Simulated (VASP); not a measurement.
# Pt (P6_3/mmc) in VASP: further runs, part 2 of 2

VASP 6.6.1. The steps go on from the part before.

## 3. Single point, LDA, collinear spin (17.53 Å³/atom)

This run uses another cell than the first one, of 17.53 Å³/atom.

Input file INCAR:

```
SYSTEM = Pt
PREC = Accurate
ENCUT = 520
EDIFF = 1E-6
ISMEAR = 0
SIGMA = 0.15
LREAL = .FALSE.
LASPH = .TRUE.
NELM = 150
ALGO = Fast
ISIF = 2
LWAVE = .FALSE.
LCHARG = .FALSE.
ISPIN = 2
MAGMOM = 0.4 0.4
LORBIT = 11
NUPDOWN = 0.8
LMAXMIX = 4
NBANDS = 21
```

Input file KPOINTS:

```
Automatic mesh
0
G
  21 21 10
  0 0 0
```

Input file POSCAR:

```
Pt
1.0
    2.8619386323      0.0000000000      0.0000000000
   -1.4309693161      2.4785115596      0.0000000000
    0.0000000000      0.0000000000      4.9418131020
Pt
2
Direct
    0.6666666667      0.3333333333      0.7500000000
    0.3333333333      0.6666666667      0.2500000000
```

Potentials or basis: VASP PAW LDA potentials, release 64 (Pt).

Command:

```sh
> cat potpaw_LDA.64/Pt/POTCAR > POTCAR
> mpirun -np 1 vasp_std > vasp.out
```

OUTCAR:

```text
SYSTEM = Pt
   PREC = Accurate
   ENCUT = 520
   EDIFF = 1E-6
   ISMEAR = 0
   LREAL = .FALSE.
   LASPH = .TRUE.
   NELM = 150
   ISIF = 2
   ISPIN = 2
   LORBIT = 11
   NUPDOWN = 0.8

 ion  position               nearest neighbor table
   1  0.667  0.333  0.750-   2 2.97   2 2.97   2 2.97   2 2.97   2 2.97   2 2.97
   2  0.333  0.667  0.250-   1 2.97   1 2.97   1 2.97   1 2.97   1 2.97   1 2.97

  LATTYP: Found a hexagonal cell.
 ALAT       =     2.8619386323
 C/A-ratio  =     1.7267362222

  Lattice vectors:

 A1 = (   2.8619386323,   0.0000000000,   0.0000000000)
 A2 = (  -1.4309693161,   2.4785115596,   0.0000000000)
 A3 = (   0.0000000000,   0.0000000000,   4.9418131020)

Analysis of symmetry for initial positions (statically):
=====================================================================
 Subroutine PRICEL returns:
 Original cell was already a primitive cell.

 Routine SETGRP: Setting up the symmetry group for a
 hexagonal supercell.

 Subroutine GETGRP returns: Found 24 space group operations
 (whereof 12 operations were pure point group operations)
 out of a pool of 24 trial point group operations.

The static configuration has the point symmetry D_3d.
 The point group associated with its full space group is D_6h.

Analysis of symmetry for dynamics (positions and initial velocities):
=====================================================================
 Subroutine PRICEL returns:
 Original cell was already a primitive cell.

 Routine SETGRP: Setting up the symmetry group for a
 hexagonal supercell.

 Subroutine GETGRP returns: Found 24 space group operations
 (whereof 12 operations were pure point group operations)
 out of a pool of 24 trial point group operations.

The dynamic configuration has the point symmetry D_3d.
 The point group associated with its full space group is D_6h.

Analysis of structural, dynamic, and magnetic symmetry:
=====================================================================
 Subroutine PRICEL returns:
 Original cell was already a primitive cell.

 Routine SETGRP: Setting up the symmetry group for a
 hexagonal supercell.

 Subroutine GETGRP returns: Found 24 space group operations
 (whereof 12 operations were pure point group operations)
 out of a pool of 24 trial point group operations.

The overall configuration has the point symmetry D_3d.
 The point group associated with its full space group is D_6h.

 Subroutine INISYM returns: Found 24 space group operations
 (whereof 12 operations are pure point group operations),
 and found     1 'primitive' translations

----------------------------------------------------------------------------------------

                                     Primitive cell

  volume of cell :      35.0540

  direct lattice vectors                    reciprocal lattice vectors
     2.861938632  0.000000000  0.000000000     0.349413502  0.201733979  0.000000000
    -1.430969316  2.478511560  0.000000000     0.000000000  0.403467959  0.000000000
     0.000000000  0.000000000  4.941813102     0.000000000  0.000000000  0.202354881

  length of vectors
     2.861938632  2.861938632  4.941813102     0.403467959  0.403467959  0.202354881

  position of ions in fractional coordinates (direct lattice)
     0.666666667  0.333333333  0.750000000
[... 72 lines left out ...]
   ISPIN  =      2    spin polarized calculation?
   LNONCOLLINEAR =      F non collinear calculations
   LSORBIT =      F    spin-orbit coupling
   LASPH  =      T    aspherical Exc in radial PAW
   ENCUT  =  520.0 eV  38.22 Ry    6.18 a.u.   5.32  5.32  9.19*2*pi/ulx,y,z
   NELM   =    150;   NELMIN=  2; NELMDL= -5     # of ELM steps
   EDIFF  = 0.1E-05   stopping-criterion for ELM
   LREAL  =      F    real-space projection
   EDIFFG = 0.1E-04   stopping-criterion for IOM
   NSW    =      0    number of steps for IOM
   IBRION =     -1    ionic relax: 0-MD 1-quasi-New 2-CG
   NFREE  =      0    steps in history (QN), initial steepest desc. (CG)
   ISIF   =      2    stress and relaxation
   ISYM   =      2    0-nonsym 1-usesym 2-fastsym
   POTIM  = 0.5000    time-step for ionic-motion
   TEBEG  =    0.0;   TEEND  =   0.0 temperature during run
   PSTRESS=    0.0 pullay stress
   NELECT =      20.0000    total number of electrons
   NUPDOWN=       0.8000    fix difference up-down
   EMIN   =  10.00;   EMAX   =-10.00  energy-range for DOS
   EFERMI =   0.00;   METHOD = LEGACY
   ISMEAR =     0;   SIGMA  =   0.15  broadening in eV -4-tet -1-fermi 0-gaus
   EFERMI_NEDOS =   21; number of points for ismear=-14 and -15
   IALGO  =     68    algorithm
   IMIX   =      4    mixing-type and parameters
     AMIX     =   0.40;   BMIX     =  1.00
     AMIX_MAG =   1.60;   BMIX_MAG =  1.00
  volume/ion in A,a.u.               =      17.53       118.28
  Fermi-wavevector in a.u.,A,eV,Ry     =   1.357810  2.565889 25.084350  1.843648
  Thomas-Fermi vector in A             =   2.484697
   LORBIT       =     11    0 simple, 1 ext, 2 COOP (PROOUT), +10 PAW based schemes
   GGA     = CA    functional components
   LHFCALC =     F    Hartree Fock is set to
   AEXX    =    0.0000 exact exchange contribution
   IVDW    =     0    specifies the selected vdW correction
   LEPSILON=     F    determine dielectric tensor
   LRPA    =     F    only Hartree local field effects (RPA)
 spin polarized calculation
 RMM-DIIS sequential band-by-band and
 Gauss-broadening in eV      SIGMA  =   0.15
  energy-cutoff  :      520.00
  volume of cell :       35.05
 maximum number of plane-waves:       978
 NGX is ok and might be reduce to    24

 number of electron      20.0000002 magnetization       0.8000000

 Free energy of the ion-electron system (eV)
  ---------------------------------------------------
  ext. energy  EPLUGINS =         0.00000000
  ---------------------------------------------------
  free energy    TOTEN  =       -14.26625861 eV

  energy without entropy =      -14.22227761  energy(sigma->0) =      -14.24426811

 E-fermi :   8.3720     XC(G=0): -12.8250

 val. band max:        8.5000290822   @ k =   0.3810   0.1429   0.3000
 cond. band min:       8.3722531556   @ k =   0.3333   0.0952   0.0000
 fundamental gap:     -0.1277759266
 Fermi energy:         8.5006775274

 spin component 1

 k-point     1 :       0.0000    0.0000    0.0000
  band No.  band energies     occupation
      1      -0.2737      1.00000
      2       2.2436      1.00000
      3       4.9911      1.00000
      4       5.4297      1.00000
      5       5.4297      1.00000
      6       5.7376      1.00000
[... 565 lines left out ...]
     20      28.1910      0.00000
     21      28.7715      0.00000

 [... further k-points ...]

 spin component 2

 k-point     1 :       0.0000    0.0000    0.0000
  band No.  band energies     occupation
      1      -0.1937      1.00000
      2       2.3972      1.00000
      3       5.2182      1.00000
      4       5.6463      1.00000
      5       5.6463      1.00000
      6       5.9590      1.00000
[... 565 lines left out ...]
     20      28.2799      0.00000
     21      28.8755      0.00000

 [... further k-points ...]

------------------------ aborting loop because EDIFF is reached ----------------------------------------

  FORCE on cell =-STRESS in cart. coord.  units (eV):
  Direction    XX          YY          ZZ          XY          YZ          ZX
  --------------------------------------------------------------------------------------
  -------------------------------------------------------------------------------------
  Total       -6.8655245     -6.8655245     -6.5554906     -0.0000000     -0.0000000      0.0000000
  in kB     -313.7955086   -313.7955086   -299.6251054     -0.0000000     -0.0000000      0.0000000
  external PRESSURE =    -309.0720409 kB  Pullay stress =       0.0000000 kB

 VOLUME and BASIS-vectors are now :
 -----------------------------------------------------------------------------
  energy-cutoff  :      520.00
  volume of cell :       35.05
      direct lattice vectors                 reciprocal lattice vectors
     2.861938632  0.000000000  0.000000000     0.349413502  0.201733979  0.000000000
    -1.430969316  2.478511560  0.000000000     0.000000000  0.403467959  0.000000000
     0.000000000  0.000000000  4.941813102     0.000000000  0.000000000  0.202354881

 POSITION                                       TOTAL-FORCE (eV/Angst)
 -----------------------------------------------------------------------------------
      1.43097      0.82617      3.70636        -0.000000      0.000000      0.000000
     -0.00000      1.65234      1.23545         0.000000     -0.000000      0.000000
 -----------------------------------------------------------------------------------
    total drift:                               -0.000000      0.000000     -0.000000

  FREE ENERGIE OF THE ION-ELECTRON SYSTEM (eV)
  ---------------------------------------------------
  free  energy   TOTEN  =       -14.2662586139 eV

  energy  without entropy=      -14.2222776105  energy(sigma->0) =      -14.24426811

 total charge

# of ion       s       p       d       tot
------------------------------------------
    1        0.571   0.444   7.960   8.975
    2        0.571   0.444   7.960   8.975
--------------------------------------------------
tot          1.142   0.889  15.919  17.950

 magnetization (x)

# of ion       s       p       d       tot
------------------------------------------
    1        0.002  -0.002   0.395   0.396
    2        0.002  -0.002   0.395   0.396
--------------------------------------------------
tot          0.004  -0.003   0.790   0.791
```

It took 3.6 min on 1 thread of Intel Xeon (Emerald Rapids), shared host; peak memory 0.38 GiB.

What came out:

- Free energy: -14.2663 eV
- Pressure: -30.9 GPa
- Net moment: 0.80 μB per cell
- Site moments: Pt +0.40 μB
- Valence electrons inside the program's atomic spheres: Pt 8.97

Caveat: the cell stands under tension; spin-orbit coupling is left out, which moves the levels of the heavy elements; the total moment is fixed, so each spin has its own Fermi level and the state may be an excited one.
